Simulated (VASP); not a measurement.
A run of VASP 6.6.1:

File POSCAR:

```
Mn3Si
1.0
    0.0000000000      2.8610000000      2.8610000000
    2.8610000000      0.0000000000      2.8610000000
    2.8610000000      2.8610000000      0.0000000000
Mn Si
3 1
Direct
    0.5000000000      0.5000000000      0.5000000000
    0.2500000000      0.2500000000      0.2500000000
    0.7500000000      0.7500000000      0.7500000000
    0.0000000000      0.0000000000      0.0000000000
```

Contents of INCAR.step1:

```
SYSTEM = Mn3Si
  ALGO = Normal
  EDIFF = 1E-5
  ENCUT = 550
  GGA = PE
  GGA_COMPAT = .False.
  ISMEAR = -1
  ISPIN = 2
  LASPH = .True.
  LCHARG = .False.
  LMAXMIX = 4
  LREAL = .False.
  LWAVE = .True.
  MAGMOM = 4.03 3.68 3.68 -0.05
  NBANDS = 34
  NELM = 200
  NUPDOWN = 10.8
  PREC = Accurate
  SIGMA = 0.1
```

INCAR.step2

```
SYSTEM = Mn3Si
  ALGO = Normal
  EDIFF = 1E-6
  ENCUT = 550
  GGA_COMPAT = .False.
  ISIF = 2
  ISMEAR = -1
  ISPIN = 2
  ISTART = 1
  LASPH = .True.
  LCHARG = .False.
  LMAXMIX = 4
  LMIXTAU = .True.
  LORBIT = 11
  LREAL = .False.
  LWAVE = .False.
  MAGMOM = 4.03 3.68 3.68 -0.05
  METAGGA = R2SCAN
  NBANDS = 34
  NELM = 200
  NUPDOWN = 10.8
  PREC = Accurate
  SIGMA = 0.1
```

KPOINTS

```
k-points
0
Gamma
  6 6 6
  0 0 0
```

Potentials or basis: VASP PAW PBE potentials, release 64 (Mn_pv, Si).

Command:

```sh
$ cat potpaw_PBE.64/Mn_pv/POTCAR potpaw_PBE.64/Si/POTCAR > POTCAR
$ cp INCAR.step1 INCAR
$ mpirun -np 1 vasp_std > vasp.out
$ cp INCAR.step2 INCAR
$ mpirun -np 1 vasp_std > vasp.out
```

Hardware: 1 thread of Intel Xeon 8259CL, with other jobs on the host.

Task: How long does it take, and how much memory?

Result: It took 4.9 min on 1 thread of Intel Xeon 8259CL (shared host), peak memory 0.24 GiB. Counts: k points 16.
